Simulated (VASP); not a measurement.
Here is a VASP 6.6.1 calculation.

File INCAR:

```
SYSTEM = CdS
PREC = Accurate
ENCUT = 500
EDIFF = 1E-6
ISMEAR = 0
SIGMA = 0.02
LREAL = .FALSE.
LASPH = .TRUE.
NELM = 120
ALGO = Normal
ISIF = 2
LWAVE = .FALSE.
LCHARG = .TRUE.
GGA = PS
LELF = .TRUE.
LVHAR = .TRUE.
NBANDS = 16
GGA_COMPAT = .FALSE.
```

KPOINTS

```
regular mesh
0
G
  8 8 8
  0 0 0
```

Contents of POSCAR:

```
CdS
1.0
    0.0000000000      2.9125650513      2.9125650513
    2.9125650513      0.0000000000      2.9125650513
    2.9125650513      2.9125650513      0.0000000000
Cd S
1 1
Direct
    0.0000000000      0.0000000000      0.0000000000
    0.2500000000      0.2500000000      0.2500000000
```

Potentials or basis: VASP PAW PBE potentials, release 64 (Cd, S).

Command:

```bash
$ cat potpaw_PBE.64/Cd/POTCAR potpaw_PBE.64/S/POTCAR > POTCAR
$ mpirun -np 1 vasp_std > vasp.out
```

**Question.** Estimate the band gap on the k mesh.

**Answer.** 1.02 eV.

**Question.** Predict the pressure.

**Answer.** 0.4 GPa.

Caveat: the PAW data sets were made with another functional, which shifts forces and pressure a little.

Time and hardware: the PBEsol single point behind this (2 atoms in its input) took 17 s (wall time) on one MPI rank of AMD EPYC 7R13 (Zen 3). The host was shared, so the time is rough.
